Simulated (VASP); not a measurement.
# SnO (P4/nmm) in VASP: further runs, part 2 of 2

VASP 6.6.1.

## 4. Single point, PBEsol

File INCAR:

```
SYSTEM = SnO
ALGO     = Fast           ! electronic algorithm
EDIFF    = 1E-6           ! SCF threshold, eV
ENCUT    = 520            ! plane-wave cutoff, eV
GGA      = PS             ! functional
ISIF     = 2              ! what is computed and relaxed
ISMEAR   = 0              ! smearing method
LASPH    = .True.         ! aspherical terms in the spheres
LCHARG   = .True.         ! write CHGCAR
LELF     = .True.         ! ELF
LREAL    = .False.        ! projectors in reciprocal space
LVHAR    = .True.       
LWAVE    = .False.        ! write WAVECAR
NBANDS   = 28             ! bands
NELM     = 100            ! most SCF steps
PREC     = Accurate       ! precision mode
SIGMA    = 0.15           ! smearing width, eV
```

File KPOINTS:

```
k-points
0
Gamma
  12 12 10
  0 0 0
```

File POSCAR:

```
SnO
1.0
    3.8046173858      0.0000000000      0.0000000000
    0.0000000000      3.8046173858      0.0000000000
    0.0000000000      0.0000000000      4.7499281069
Sn O
2 2
Direct
    0.0000000000      0.5000000000      0.2425296443
    0.5000000000      0.0000000000      0.7574703557
    0.0000000000      0.0000000000      0.0000000000
    0.5000000000      0.5000000000      0.0000000000
```

Potentials or basis: VASP PAW PBE potentials, release 64 (Sn_d, O).

Run with:

```console
$ cat potpaw_PBE.64/Sn_d/POTCAR potpaw_PBE.64/O/POTCAR > POTCAR
$ mpirun -np 1 vasp_std > vasp.out
```

OUTCAR:

```text
SYSTEM = SnO
   EDIFF = 1E-6
   ENCUT = 520
   GGA = PS
   ISIF = 2
   ISMEAR = 0
   LASPH = .True.
   LREAL = .False.
   NELM = 100
   PREC = Accurate

 ion  position               nearest neighbor table
   1  0.000  0.500  0.243-   3 2.22   4 2.22   3 2.22   4 2.22   2 3.54   2 3.54   2 3.54   2 3.54
                             2 3.64   2 3.64   2 3.64   2 3.64
   2  0.500  0.000  0.757-   3 2.22   4 2.22   4 2.22   3 2.22   1 3.54   1 3.54   1 3.54   1 3.54
                             1 3.64   1 3.64   1 3.64   1 3.64
   3  0.000  0.000  0.000-   1 2.22   2 2.22   1 2.22   2 2.22
   4  0.500  0.500  0.000-   1 2.22   2 2.22   2 2.22   1 2.22

  LATTYP: Found a simple tetragonal cell.
 ALAT       =     3.8046173858
 C/A-ratio  =     1.2484640702

  Lattice vectors:

 A1 = (   3.8046173858,   0.0000000000,   0.0000000000)
 A2 = (   0.0000000000,   3.8046173858,   0.0000000000)
 A3 = (   0.0000000000,   0.0000000000,   4.7499281069)

Analysis of symmetry for initial positions (statically):
=====================================================================
 Subroutine PRICEL returns:
 Original cell was already a primitive cell.

 Routine SETGRP: Setting up the symmetry group for a
 simple tetragonal supercell.

 Subroutine GETGRP returns: Found 16 space group operations
 (whereof  8 operations were pure point group operations)
 out of a pool of 16 trial point group operations.

The static configuration has the point symmetry D_2d.
 The point group associated with its full space group is D_4h.

Analysis of symmetry for dynamics (positions and initial velocities):
=====================================================================
 Subroutine PRICEL returns:
 Original cell was already a primitive cell.

 Routine SETGRP: Setting up the symmetry group for a
 simple tetragonal supercell.

[... 125 lines left out ...]
   EFERMI_NEDOS =   21; number of points for ismear=-14 and -15
   IALGO  =     68    algorithm
   IMIX   =      4    mixing-type and parameters
     AMIX     =   0.40;   BMIX     =  1.00
     AMIX_MAG =   1.60;   BMIX_MAG =  1.00
  volume/ion in A,a.u.               =      17.19       116.00
  Fermi-wavevector in a.u.,A,eV,Ry     =   1.366654  2.582601 25.412178  1.867742
  Thomas-Fermi vector in A             =   2.492775
   LORBIT       =      0    0 simple, 1 ext, 2 COOP (PROOUT), +10 PAW based schemes
   GGA     = PS    functional components
   LHFCALC =     F    Hartree Fock is set to
   AEXX    =    0.0000 exact exchange contribution
   IVDW    =     0    specifies the selected vdW correction
   LEPSILON=     F    determine dielectric tensor
   LRPA    =     F    only Hartree local field effects (RPA)
 non-spin polarized calculation
 RMM-DIIS sequential band-by-band and
 Gauss-broadening in eV      SIGMA  =   0.15
  energy-cutoff  :      520.00
  volume of cell :       68.76
 maximum number of plane-waves:      1872
   NGX = 15   NGY = 15   NGZ = 17

 number of electron      39.9999992 magnetization

 Free energy of the ion-electron system (eV)
  ---------------------------------------------------
  ext. energy  EPLUGINS =         0.00000000
  ---------------------------------------------------
  free energy    TOTEN  =       -24.21502695 eV

  energy without entropy =      -24.21326325  energy(sigma->0) =      -24.21414510

 E-fermi :   7.3068     XC(G=0): -10.5984

 val. band max:        7.2953916905   @ k =   0.5000   0.5000   0.1000
 cond. band min:       7.4487925753   @ k =   0.4167   0.4167   0.0000
 fundamental gap:      0.1534008848
 Fermi energy:         7.3067706631

 k-point     1 :       0.0000    0.0000    0.0000
  band No.  band energies     occupation
      1     -14.7059      2.00000
      2     -14.2616      2.00000
      3     -14.2616      2.00000
      4     -14.2507      2.00000
      5     -14.2092      2.00000
      6     -14.2068      2.00000
[... 733 lines left out ...]
     27      14.6839      0.00000
     28      15.1672      0.00000

 [... further k-points ...]

------------------------ aborting loop because EDIFF is reached ----------------------------------------

  FORCE on cell =-STRESS in cart. coord.  units (eV):
  Direction    XX          YY          ZZ          XY          YZ          ZX
  --------------------------------------------------------------------------------------
  -------------------------------------------------------------------------------------
  Total        0.1254026      0.1254026      0.1344215      0.0000000      0.0000000      0.0000000
  in kB        2.9221875      2.9221875      3.1323501      0.0000000      0.0000000      0.0000000
  external PRESSURE =       2.9922417 kB  Pullay stress =       0.0000000 kB

 VOLUME and BASIS-vectors are now :
 -----------------------------------------------------------------------------
  energy-cutoff  :      520.00
  volume of cell :       68.76
      direct lattice vectors                 reciprocal lattice vectors
     3.804617386  0.000000000  0.000000000     0.262838519  0.000000000  0.000000000
     0.000000000  3.804617386  0.000000000     0.000000000  0.262838519  0.000000000
     0.000000000  0.000000000  4.749928107     0.000000000  0.000000000  0.210529502

 POSITION                                       TOTAL-FORCE (eV/Angst)
 -----------------------------------------------------------------------------------
      0.00000      1.90231      1.15200        -0.000000     -0.000000      0.096969
      1.90231      0.00000      3.59793         0.000000     -0.000000     -0.096969
      0.00000      0.00000      0.00000        -0.000000     -0.000000      0.000000
      1.90231      1.90231      0.00000        -0.000000      0.000000      0.000000
 -----------------------------------------------------------------------------------
    total drift:                                0.000000      0.000000      0.000000

  FREE ENERGIE OF THE ION-ELECTRON SYSTEM (eV)
  ---------------------------------------------------
  free  energy   TOTEN  =       -24.2150269476 eV

  energy  without entropy=      -24.2132632463  energy(sigma->0) =      -24.21414510
```

It took 7.4 min on 1 thread of Oxide Virtual Turin-like, shared host; peak memory 0.33 GiB.

Results:

| Quantity | Value |
| --- | --- |
| Free energy | -24.2150 eV |
| Pressure | 0.3 GPa |
| Largest force | 0.097 eV/Å |
| Band gap on the k mesh | zero (bands 20 and 21 overlap by 0.10 eV) |

Forces on the atoms (eV/Å):
```
Sn   0.000  0.000  0.097
Sn   0.000  0.000 -0.097
O    0.000  0.000  0.000
O    0.000  0.000  0.000
```

Levels at points of the mesh, in eV from the Fermi level:
```
           k point  band 18  band 19  band 20  band 21  band 22  band 23
(0.00, 0.00, 0.00)    -3.28    -3.28    -0.09     2.04     4.43     4.48
(0.50, 0.00, 0.00)    -4.98    -2.86    -2.86     3.17     3.17     5.76
(0.50, 0.50, 0.00)    -2.61    -1.97    -1.97    -0.17    -0.17     4.33
(0.00, 0.00, 0.50)    -3.30    -3.08    -2.29     1.50     2.70     2.70
(0.50, 0.00, 0.50)    -4.94    -1.82    -1.82     2.56     2.56     5.22
(0.50, 0.50, 0.50)    -2.87    -2.61    -2.61     2.20     2.20     4.07
```

Caveat: semilocal functionals underestimate gaps, and a narrow one can read as zero; the PAW data sets were made with another functional, which shifts forces and pressure a little; spin-orbit coupling is left out, which moves the levels of the heavy elements.

## 5. The runs side by side

| k mesh | smearing | gap on the mesh (eV) | pressure (GPa) | largest force (eV/Å) |
| --- | --- | --- | --- | --- |
| 10 × 10 × 8 | gaussian 0.15 eV | none | 0.3 | 0.10 |
| 12 × 12 × 10 | gaussian 0.1 eV | none | 0.3 | 0.09 |
| 12 × 12 × 10 | gaussian 0.15 eV | none | 0.3 | 0.10 |

Alike in all rows: task single point; level PBEsol; potentials or basis VASP PAW PBE potentials, release 64 (Sn_d, O); no spin polarisation; cell as given; cutoff (eV) 520.

Caveats: semilocal functionals underestimate gaps, and a narrow one can read as zero; the PAW data sets were made with another functional, which shifts forces and pressure a little; spin-orbit coupling is left out, which moves the levels of the heavy elements.

Absolute energies hang on the potentials; compare differences alone.

The gap in the log of VASP goes by the Fermi energy; the results here count the filled bands.